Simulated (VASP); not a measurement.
The system is MgS.

```
CELL_PARAMETERS angstrom
0.00000 2.60152 2.60152
2.60152 0.00000 2.60152
2.60152 2.60152 0.00000
ATOMIC_POSITIONS crystal
Mg 0.00000 0.00000 0.00000
S 0.50000 0.50000 0.50000
```

Base run:

| Property | Result |
| --- | --- |
| Program | VASP 6.6.1 |
| Functional | PBEsol |
| Potentials or basis | VASP PAW PBE potentials, release 64 (Mg, S) |
| Cutoff | 600 eV |
| k mesh | 6 × 6 × 6 |
| Occupations | gaussian, width 0.01 eV |
| Spin | no spin polarisation |

Its results: band gap on the k mesh 2.70 eV, indirect (least direct gap 3.59 eV); pressure -1.1 GPa.

Task: The run is repeated on the same cell with these changes: functional from PBEsol to PBE; k mesh from 6 × 6 × 6 to 8 × 8 × 8. What comes out?

Result: Band gap on the k mesh 2.78 eV, indirect (least direct gap 3.71 eV); pressure 0.9 GPa.

Several settings changed at once, so the effect can't be laid on one alone.

Caveats: the PAW data sets were made with another functional, which shifts forces and pressure a little (some runs).

A k mesh can miss the band edges.

Wall time of the runs with 2 atoms in the input: PBEsol single point, 16 s; PBE single point, 26 s. They ran on one MPI rank of Intel Xeon 8259CL. Launch command: `mpirun -np 1 vasp_std > vasp.out`. Each time covers all that its run computed. The hosts were shared with other jobs.
